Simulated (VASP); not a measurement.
# BiW3 (Pm-3m) in VASP: notebook

The runs below take BiW3 through relaxation of cell and atoms, with PBE, PBE+D4.

All numbers are computed with VASP 6.6.1; they aren't measurements. Logs are shortened: lines on timing, memory, paths and dates and some standing lists are left out, and cuts for length are marked.

## Step 1: The cell of the first run

Symmetry: Pm-3m, No. 221, cubic system. Conventional cell: a = 4.165 Å, b = 4.165 Å, c = 4.165 Å, α = 90.00°, β = 90.00°, γ = 90.00°. Bi (site symmetry m-3m) has 12 W at 2.94 Å within 3.9 Å. W (site symmetry 4/mmm) has 4 Bi at 2.94 Å and 8 W at 2.94 Å within 3.9 Å.

## Step 2: Relaxation of cell and atoms, PBE

File INCAR:

```
SYSTEM = BiW3
PREC = Accurate
ENCUT = 600
EDIFF = 1E-6
ISMEAR = 0
SIGMA = 0.1
LREAL = .False.
LASPH = .True.
NELM = 80
ALGO = Fast
ISIF = 3
LWAVE = .False.
LCHARG = .False.
GGA = PE
IBRION = 2
NSW = 100
EDIFFG = -0.01
```

File KPOINTS:

```
Automatic mesh
0
Gamma
  12 12 12
  0 0 0
```

File POSCAR:

```
BiW3
1.0
    4.1645845864      0.0000000000      0.0000000000
    0.0000000000      4.1645845864      0.0000000000
    0.0000000000      0.0000000000      4.1645845864
Bi W
1 3
Direct
    0.0000000000      0.0000000000      0.0000000000
    0.0000000000      0.5000000000      0.5000000000
    0.5000000000      0.0000000000      0.5000000000
    0.5000000000      0.5000000000      0.0000000000
```

Potentials or basis: VASP PAW PBE potentials, release 64 (Bi_d, W_sv).

Started as:

```bash
> cat potpaw_PBE.64/Bi_d/POTCAR potpaw_PBE.64/W_sv/POTCAR > POTCAR
> mpirun -np 1 vasp_std > vasp.out
```

OUTCAR:

```text
SYSTEM = BiW3
   PREC = Accurate
   ENCUT = 600
   EDIFF = 1E-6
   ISMEAR = 0
   LREAL = .False.
   LASPH = .True.
   NELM = 80
   ISIF = 3
   GGA = PE
   IBRION = 2
   NSW = 100
   EDIFFG = -0.01

 ion  position               nearest neighbor table
   1  0.000  0.000  0.000-   2 2.94   3 2.94   4 2.94   2 2.94   3 2.94   2 2.94   4 2.94   2 2.94
                             3 2.94   4 2.94   3 2.94   4 2.94
   2  0.000  0.500  0.500-   1 2.94   3 2.94   4 2.94   1 2.94   4 2.94   1 2.94   3 2.94   1 2.94
                             3 2.94   4 2.94   4 2.94   3 2.94
   3  0.500  0.000  0.500-   1 2.94   2 2.94   4 2.94   1 2.94   4 2.94   2 2.94   4 2.94   4 2.94
                             1 2.94   2 2.94   1 2.94   2 2.94
   4  0.500  0.500  0.000-   1 2.94   2 2.94   3 2.94   2 2.94   3 2.94   1 2.94   3 2.94   3 2.94
                             1 2.94   2 2.94   2 2.94   1 2.94

  LATTYP: Found a simple cubic cell.
 ALAT       =     4.1645845864

  Lattice vectors:

 A1 = (   4.1645845864,   0.0000000000,   0.0000000000)
 A2 = (   0.0000000000,   4.1645845864,   0.0000000000)
 A3 = (   0.0000000000,   0.0000000000,   4.1645845864)

Analysis of symmetry for initial positions (statically):
=====================================================================
 Subroutine PRICEL returns:
 Original cell was already a primitive cell.

 Routine SETGRP: Setting up the symmetry group for a
 simple cubic supercell.

 Subroutine GETGRP returns: Found 48 space group operations
 (whereof 48 operations were pure point group operations)
 out of a pool of 48 trial point group operations.

The static configuration has the point symmetry O_h .

Analysis of symmetry for dynamics (positions and initial velocities):
=====================================================================
 Subroutine PRICEL returns:
 Original cell was already a primitive cell.

 Routine SETGRP: Setting up the symmetry group for a
 simple cubic supercell.

 Subroutine GETGRP returns: Found 48 space group operations
 (whereof 48 operations were pure point group operations)
 out of a pool of 48 trial point group operations.

The dynamic configuration has the point symmetry O_h .

 Subroutine INISYM returns: Found 48 space group operations
 (whereof 48 operations are pure point group operations),
 and found     1 'primitive' translations

----------------------------------------------------------------------------------------

                                     Primitive cell

  volume of cell :      72.2296

  direct lattice vectors                    reciprocal lattice vectors
     4.164584586  0.000000000  0.000000000     0.240119988  0.000000000  0.000000000
     0.000000000  4.164584586  0.000000000     0.000000000  0.240119988  0.000000000
     0.000000000  0.000000000  4.164584586     0.000000000  0.000000000  0.240119988

  length of vectors
     4.164584586  4.164584586  4.164584586     0.240119988  0.240119988  0.240119988

  position of ions in fractional coordinates (direct lattice)
     0.000000000  0.000000000  0.000000000
     0.000000000  0.500000000  0.500000000
     0.500000000  0.000000000  0.500000000
     0.500000000  0.500000000  0.000000000

  ion indices of the primitive-cell ions
   primitive index   ion index
                 1           1
                 2           2
                 3           3
                 4           4

----------------------------------------------------------------------------------------

 KPOINTS: Automatic mesh

Automatic generation of k-mesh.
 Grid dimensions read from file:
 generate k-points for:   12   12   12

 Generating k-lattice:

  Cartesian coordinates                     Fractional coordinates (reciprocal lattice)
     0.020009999  0.000000000  0.000000000     0.083333333  0.000000000  0.000000000
     0.000000000  0.020009999  0.000000000     0.000000000  0.083333333  0.000000000
     0.000000000  0.000000000  0.020009999     0.000000000  0.000000000  0.083333333

  Length of vectors
     0.020009999  0.020009999  0.020009999

  Shift w.r.t. Gamma in fractional coordinates (k-lattice)
     0.000000000  0.000000000  0.000000000

 Subroutine IBZKPT returns following result:
 ===========================================

 Found     84 irreducible k-points:

 Following reciprocal coordinates:
            Coordinates               Weight
  0.000000  0.000000  0.000000      1.000000
  0.083333  0.000000  0.000000      6.000000
  0.166667  0.000000  0.000000      6.000000
  0.250000  0.000000  0.000000      6.000000
  0.333333  0.000000  0.000000      6.000000
  0.416667  0.000000  0.000000      6.000000
[... 16 lines left out ...]
  0.333333  0.333333  0.000000     12.000000
  0.416667  0.333333  0.000000     24.000000
 [... further k-points ...]
   k-points           NKPTS =     84   k-points in BZ     NKDIM =     84   number of bands    NBANDS=     34
   number of dos      NEDOS =    301   number of ions     NIONS =      4
   total plane-waves  NPLWV =  46656
   dimension x,y,z NGX =    36 NGY =   36 NGZ =   36
   dimension x,y,z NGXF=    72 NGYF=   72 NGZF=   72
   ions per type =               1   3
   NGX,Y,Z   is equivalent  to a cutoff of  14.37, 14.37, 14.37 a.u.
   NGXF,Y,Z  is equivalent  to a cutoff of  28.74, 28.74, 28.74 a.u.
 SYSTEM =  BiW3
   PREC   = accura    normal or accurate (medium, high low for compatibility)
   ISTART =      0    job   : 0-new  1-cont  2-samecut
   ICHARG =      2    charge: 1-file 2-atom 10-const
   ISPIN  =      1    spin polarized calculation?
   LNONCOLLINEAR =      F non collinear calculations
   LSORBIT =      F    spin-orbit coupling
   LASPH  =      T    aspherical Exc in radial PAW
   ENCUT  =  600.0 eV  44.10 Ry    6.64 a.u.   8.32  8.32  8.32*2*pi/ulx,y,z
   NELM   =     80;   NELMIN=  2; NELMDL= -5     # of ELM steps
   EDIFF  = 0.1E-05   stopping-criterion for ELM
   LREAL  =      F    real-space projection
   EDIFFG = -.1E-01   stopping-criterion for IOM
   NSW    =    100    number of steps for IOM
   IBRION =      2    ionic relax: 0-MD 1-quasi-New 2-CG
   NFREE  =      1    steps in history (QN), initial steepest desc. (CG)
   ISIF   =      3    stress and relaxation
   ISYM   =      2    0-nonsym 1-usesym 2-fastsym
   POTIM  = 0.5000    time-step for ionic-motion
   TEBEG  =    0.0;   TEEND  =   0.0 temperature during run
   PSTRESS=    0.0 pullay stress
   NELECT =      57.0000    total number of electrons
   NUPDOWN=      -1.0000    fix difference up-down
   EMIN   =  10.00;   EMAX   =-10.00  energy-range for DOS
   EFERMI =   0.00;   METHOD = LEGACY
   ISMEAR =     0;   SIGMA  =   0.10  broadening in eV -4-tet -1-fermi 0-gaus
   EFERMI_NEDOS =   21; number of points for ismear=-14 and -15
   IALGO  =     68    algorithm
   IMIX   =      4    mixing-type and parameters
     AMIX     =   0.40;   BMIX     =  1.00
     AMIX_MAG =   1.60;   BMIX_MAG =  1.00
  volume/ion in A,a.u.               =      18.06       121.86
  Fermi-wavevector in a.u.,A,eV,Ry     =   1.512846  2.858865 31.139701  2.288703
  Thomas-Fermi vector in A             =   2.622716
   LORBIT       =      0    0 simple, 1 ext, 2 COOP (PROOUT), +10 PAW based schemes
   GGA     = PE    functional components
   LHFCALC =     F    Hartree Fock is set to
   AEXX    =    0.0000 exact exchange contribution
   IVDW    =     0    specifies the selected vdW correction
   LEPSILON=     F    determine dielectric tensor
   LRPA    =     F    only Hartree local field effects (RPA)
 conjugate gradient relaxation of ions
 non-spin polarized calculation
 RMM-DIIS sequential band-by-band and
 Gauss-broadening in eV      SIGMA  =   0.10
  energy-cutoff  :      600.00
  volume of cell :       72.23
 maximum number of plane-waves:      2469
 NGX is ok and might be reduce to    36

--------------------------------------- Ionic step        1  -------------------------------------------

 number of electron      56.9999996 magnetization

 Free energy of the ion-electron system (eV)
  ---------------------------------------------------
  ext. energy  EPLUGINS =         0.00000000
  ---------------------------------------------------
  free energy    TOTEN  =       -38.15101028 eV

  energy without entropy =      -38.12525402  energy(sigma->0) =      -38.13813215

------------------------ aborting loop because EDIFF is reached ----------------------------------------

  FORCE on cell =-STRESS in cart. coord.  units (eV):
  Direction    XX          YY          ZZ          XY          YZ          ZX
  --------------------------------------------------------------------------------------
  -------------------------------------------------------------------------------------
  Total        0.3422261      0.3422261      0.3422261      0.0000000      0.0000000      0.0000000
  in kB        7.5911687      7.5911687      7.5911687      0.0000000      0.0000000      0.0000000
  external PRESSURE =       7.5911687 kB  Pullay stress =       0.0000000 kB
[... 61 lines left out ...]
  energy  without entropy=      -38.1221888383  energy(sigma->0) =      -38.13515892

--------------------------------------- Ionic step        3  -------------------------------------------

 number of electron      56.9999997 magnetization

 Free energy of the ion-electron system (eV)
  ---------------------------------------------------
  ext. energy  EPLUGINS =         0.00000000
  ---------------------------------------------------
  free energy    TOTEN  =       -38.15163413 eV

  energy without entropy =      -38.12582456  energy(sigma->0) =      -38.13872934

 E-fermi :  11.6783     XC(G=0): -12.9351

 val. band max:       11.6637762628   @ k =   0.5000   0.2500   0.2500
 cond. band min:      11.6833692460   @ k =   0.3333   0.2500   0.0833
 fundamental gap:      0.0195929831
 Fermi energy:        11.6782749752

 k-point     1 :       0.0000    0.0000    0.0000
  band No.  band energies     occupation
      1     -62.7853      2.00000
      2     -62.7172      2.00000
      3     -62.7172      2.00000
      4     -27.2416      2.00000
      5     -27.2416      2.00000
      6     -27.2416      2.00000
[... 877 lines left out ...]
     33      12.5353      0.00000
     34      13.5894      0.00000

 [... further k-points ...]
[... 5 lines left out ...]
  --------------------------------------------------------------------------------------
  -------------------------------------------------------------------------------------
  Total       -0.0096250     -0.0096250     -0.0096250      0.0000000     -0.0000000     -0.0000000
  in kB       -0.2127197     -0.2127197     -0.2127197      0.0000000     -0.0000000     -0.0000000
  external PRESSURE =      -0.2127197 kB  Pullay stress =       0.0000000 kB
[... 19 lines left out ...]
  FREE ENERGIE OF THE ION-ELECTRON SYSTEM (eV)
  ---------------------------------------------------
  free  energy   TOTEN  =       -38.1516341271 eV

  energy  without entropy=      -38.1258245556  energy(sigma->0) =      -38.13872934

 reached required accuracy - stopping structural energy minimisation
```

Wall time 13 min (1 thread of Intel Xeon 6975P-C (Granite Rapids), shared host); peak memory 0.37 GiB.

What came out:

| Quantity | Value |
| --- | --- |
| Free energy | -38.1516 eV |
| Relaxed volume | 18.12 Å³/atom |
| Relaxed cell | a = 4.170 Å, b = 4.170 Å, c = 4.170 Å, α = 90.00°, β = 90.00°, γ = 90.00° |
| Space group after relaxing (to 0.1 Å) | Pm-3m (No. 221) |
| Energy gained by relaxing | 0.2 meV/atom |
| Ionic steps | 3 |
| Pressure after relaxing | 0.0 GPa |
| Band gap on the k mesh | zero (an odd number of electrons rules out a gap without spin polarisation) |

The path:
| step | energy change (eV) | largest force (eV/Å) | pressure (GPa) | volume (Å³) |
| --- | --- | --- | --- | --- |
| 1 | 0.0000 | 0.0000 | 0.76 | 72.23 |
| 2 | 0.0029 | 0.0000 | -1.75 | 73.13 |
| 3 | -0.0006 | 0.0000 | -0.02 | 72.49 |

Final structure:
```yaml
crystal:
  lattice:
    - [4.16967, 0.00000, 0.00000]
    - [0.00000, 4.16967, 0.00000]
    - [0.00000, 0.00000, 4.16967]
  atoms:
    - { symbol: Bi, position: [0.00000, 0.00000, 0.00000] }
    - { symbol: W, position: [0.00000, 0.50000, 0.50000] }
    - { symbol: W, position: [0.50000, 0.00000, 0.50000] }
    - { symbol: W, position: [0.50000, 0.50000, 0.00000] }
```

Caveat: spin-orbit coupling is left out, which moves the levels of the heavy elements.

## Step 3: Relaxation of cell and atoms, PBE+D4

File INCAR:

```
SYSTEM = BiW3
PREC     = Accurate       ! precision mode
ENCUT    = 600            ! plane-wave cutoff, eV
EDIFF    = 1E-6           ! SCF threshold, eV
ISMEAR   = 0              ! smearing method
SIGMA    = 0.1            ! smearing width, eV
LREAL    = .False.        ! projectors in reciprocal space
LASPH    = .True.         ! aspherical terms in the spheres
NELM     = 100            ! most SCF steps
ALGO     = Fast           ! electronic algorithm
ISIF     = 3              ! what is computed and relaxed
LWAVE    = .False.        ! write WAVECAR
LCHARG   = .False.        ! write CHGCAR
GGA      = PE             ! functional
IVDW     = 13             ! dispersion correction
IBRION   = 2              ! ionic algorithm
NSW      = 100            ! ionic steps
EDIFFG   = -0.01          ! ionic threshold
```

KPOINTS is that of step 2.

POSCAR is that of step 2.

Potentials or basis: VASP PAW PBE potentials, release 64 (Bi_d, W_sv).

Started as:

```bash
> cat potpaw_PBE.64/Bi_d/POTCAR potpaw_PBE.64/W_sv/POTCAR > POTCAR
> mpirun -np 1 vasp_std > vasp.out
```

Run time: 18 min. Hardware: 1 thread of Intel Xeon 6975P-C (Granite Rapids), shared host; peak memory 0.38 GiB.

The run converged. Its results:

```yaml
Free_energy: -40.9252 eV
Relaxed_volume: 17.64 Å³/atom
Relaxed_cell: a = 4.132 Å, b = 4.132 Å, c = 4.132 Å, α = 90.00°, β = 90.00°, γ = 90.00°
Space_group_after_relaxing_to_0.1_Å: Pm-3m (No. 221)
Energy_gained_by_relaxing: 6.6 meV/atom
Ionic_steps: 4
Pressure_after_relaxing: 0.0 GPa
Band_gap_on_the_k_mesh: zero (an odd number of electrons rules out a gap without spin polarisation)
Dispersion_energy_per_atom: -0.702 eV
```

The path:
```tsv
step	energy change (eV)	largest force (eV/Å)	pressure (GPa)	volume (Å³)
1	0.0000	0.0000	-4.95	72.23
2	0.1486	0.0000	14.82	66.56
3	-0.0265	0.0000	-0.10	70.59
4	-0.0265	0.0000	-0.02	70.56
```

Final structure:
```yaml
crystal:
  lattice:
    - [4.13216, 0.00000, 0.00000]
    - [0.00000, 4.13216, 0.00000]
    - [0.00000, 0.00000, 4.13216]
  atoms:
    - { symbol: Bi, position: [0.00000, 0.00000, 0.00000] }
    - { symbol: W, position: [0.00000, 0.50000, 0.50000] }
    - { symbol: W, position: [0.50000, 0.00000, 0.50000] }
    - { symbol: W, position: [0.50000, 0.50000, 0.00000] }
```

Levels at points of the mesh, in eV from the Fermi level:
```
           k point  band 25  band 26  band 27  band 28  band 29  band 30  band 31  band 32
(0.00, 0.00, 0.00)    -2.52    -2.52    -2.52     0.12     0.12     0.12     0.67     2.31
(0.50, 0.00, 0.00)    -1.63    -1.57    -1.57    -1.01    -0.37    -0.06     0.07     0.07
(0.50, 0.50, 0.00)    -2.87    -1.42    -1.42    -0.73    -0.27    -0.20    -0.20     0.44
(0.50, 0.50, 0.50)    -1.71    -1.71    -1.71    -0.33    -0.04    -0.04    -0.04     0.88
```

Caveat: spin-orbit coupling is left out, which moves the levels of the heavy elements.
